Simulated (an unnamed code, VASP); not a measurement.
**Two plane-wave programs on LiBr**

```
Li Br
1.0
     0.00000    2.75540    2.75540
     2.75540    0.00000    2.75540
     2.75540    2.75540    0.00000
Li Br
1 1
Direct
  0.00000 0.00000 0.00000
  0.50000 0.50000 0.50000
```

Alike in both runs: task relaxation of cell and atoms; functional LDA; k mesh 8 × 8 × 8; occupations gaussian, width 0.02 eV; no spin polarisation.

|  | VASP | unnamed code |
| --- | --- | --- |
| version | VASP 6.6.1 | unnamed code |
| potentials or method | VASP PAW LDA potentials, release 64 (Li_sv, Br) | scalar-relativistic, plane waves, PAW |
| plane-wave cutoff (eV) | 750 | 420 |
| valence electrons in the cell | 10 | 10 |

VASP gave:

```
gap on the k mesh at the Fermi level, each at its own relaxed structure (eV)  : 5.17
relaxed volume (Å³/atom)                                                      : 18.71
relaxed length of the cell vector where the two differ most in proportion (Å) : 3.754
```

Problem. What did the unnamed code give for the same quantities?

Solution. gap on the k mesh at the Fermi level, each at its own relaxed structure (eV): 5.15; relaxed volume (Å³/atom): 18.72; relaxed length of the cell vector where the two differ most in proportion (Å): 3.755.

LDA's correlation is that of Perdew and Zunger in VASP and of Perdew and Wang (1992) in the unnamed code.

Cost of the runs:

- unnamed code: 3.9 s of wall time on 1 thread (processor not recorded), started by `dft run input.yaml --threads 1 --pin off --max-ram 2560MiB --backend cpu --events-out ev --progress --plain --runs-dir out`.

Each run was timed once on a host shared with other jobs, which can slow it. The unnamed code's time covers its whole relaxation, of 4 steps. The unnamed code was a development build.
